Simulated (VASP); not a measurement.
Tl: relaxation of cell and atoms with LDA

The system is Tl.

```
CELL_PARAMETERS angstrom
3.38693 0.00000 0.00000
-1.69346 2.93317 0.00000
0.00000 0.00000 5.48466
ATOMIC_POSITIONS crystal
Tl 0.33333 0.66667 0.25000
Tl 0.66667 0.33333 0.75000
```

```
Program                : VASP 6.6.1
Task                   : relaxation of cell and atoms
Functional             : LDA
Potentials or basis    : VASP PAW LDA potentials, release 64 (Tl_d)
Cutoff                 : 600 eV
k mesh                 : 14 × 14 × 8
Occupations            : fermi-dirac, width 0.05 eV
Spin                   : no spin polarisation
Dipole correction      : no
Further INCAR settings : ALGO = Normal; EDIFF = 1e-06; IBRION = 2; EDIFFG = -0.005; NSW = 45; ISIF = 3
```

```
Relaxed volume                        : 27.32 Å³/atom
Relaxed cell                          : a = 3.390 Å, b = 3.390 Å, c = 5.490 Å, α = 90.00°, β = 90.00°, γ = 120.00°
Space group after relaxing (to 0.1 Å) : P6_3/mmc (No. 194)
Energy gained by relaxing             : 0.0 meV/atom
Ionic steps                           : 3
Pressure after relaxing               : 0.0 GPa
Band gap on the k mesh                : zero (bands 13 and 14 overlap by 5.94 eV)
```

Final structure:
```
Tl
1.0
     3.39017    0.00000    0.00000
    -1.69508    2.93597    0.00000
     0.00000    0.00000    5.48991
Tl
2
Direct
  0.33333 0.66667 0.25000
  0.66667 0.33333 0.75000
```

Levels at points of the mesh, in eV from the Fermi level:
```tsv
k point	band 9	band 10	band 11	band 12	band 13	band 14	band 15	band 16	band 17
(0.00, 0.00, 0.00)	-11.10	-11.10	-10.43	-5.28	-3.13	8.34	8.34	10.47	10.50
(0.50, 0.00, 0.00)	-11.05	-11.03	-5.83	-4.79	-0.76	0.34	1.27	3.85	3.98
(0.00, 0.00, 0.50)	-11.22	-11.22	-8.94	-8.94	3.26	3.26	9.33	9.33	9.33
(0.50, 0.00, 0.50)	-11.05	-11.05	-4.72	-4.72	-2.49	-2.49	5.71	5.71	6.19
```

It took 2.6 min on 1 thread of Intel(R) Xeon(R) Platinum 8259CL CPU @ 2.50GHz (Skylake/Cascade Lake), with other jobs on the host, peak memory 0.24 GiB.

Caveat: spin-orbit coupling is left out, which moves the levels of the heavy elements.
